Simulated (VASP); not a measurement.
A run of VASP 6.6.1 is set up as follows.

The input INCAR:

```
SYSTEM = ZnCu
ALGO     = Fast           ! electronic algorithm
EDIFF    = 1E-6           ! SCF threshold, eV
EDIFFG   = -0.005         ! ionic threshold
ENCUT    = 600            ! plane-wave cutoff, eV
GGA      = PE             ! functional
IBRION   = 2              ! ionic algorithm
ISIF     = 3              ! what is computed and relaxed
ISMEAR   = 0              ! smearing method
IVDW     = 12             ! dispersion correction
LASPH    = .TRUE.         ! aspherical terms in the spheres
LCHARG   = .FALSE.        ! write CHGCAR
LREAL    = .FALSE.        ! projectors in reciprocal space
LWAVE    = .FALSE.        ! write WAVECAR
NELM     = 100            ! most SCF steps
NSW      = 70             ! ionic steps
PREC     = Accurate       ! precision mode
SIGMA    = 0.1            ! smearing width, eV
```

File KPOINTS:

```
k-points
0
G
  14 14 14
  0 0 0
```

Contents of POSCAR:

```
ZnCu
1.0
    2.9631826013      0.0000000000      0.0000000000
    0.0000000000      2.9631826013      0.0000000000
    0.0000000000      0.0000000000      2.9631826013
Zn Cu
1 1
Direct
    0.5000000000      0.5000000000      0.5000000000
    0.0000000000      0.0000000000      0.0000000000
```

Potentials or basis: VASP PAW PBE potentials, release 64 (Zn, Cu).

Run with:

```bash
$ cat potpaw_PBE.64/Zn/POTCAR potpaw_PBE.64/Cu/POTCAR > POTCAR
$ mpirun -np 1 vasp_std > vasp.out
```

(1) Predict the relaxed volume.

(2) Predict the band gap on the k mesh.

(3) What does it give for the relaxed cell?

(4) Predict the space group after relaxing (to 0.1 Å).

Answers

(1) 12.40 Å³/atom.

(2) zero (an odd number of electrons rules out a gap without spin polarisation).

(3) a = 2.916 Å, b = 2.916 Å, c = 2.916 Å, α = 90.00°, β = 90.00°, γ = 90.00°.

(4) Pm-3m (No. 221).

Timing: a run of the PBE+D3(BJ) cell relaxation behind this (2 atoms in its input) took 2.1 min (wall time) on one MPI rank of Intel Xeon (Emerald Rapids). The host was shared, so the time is rough.
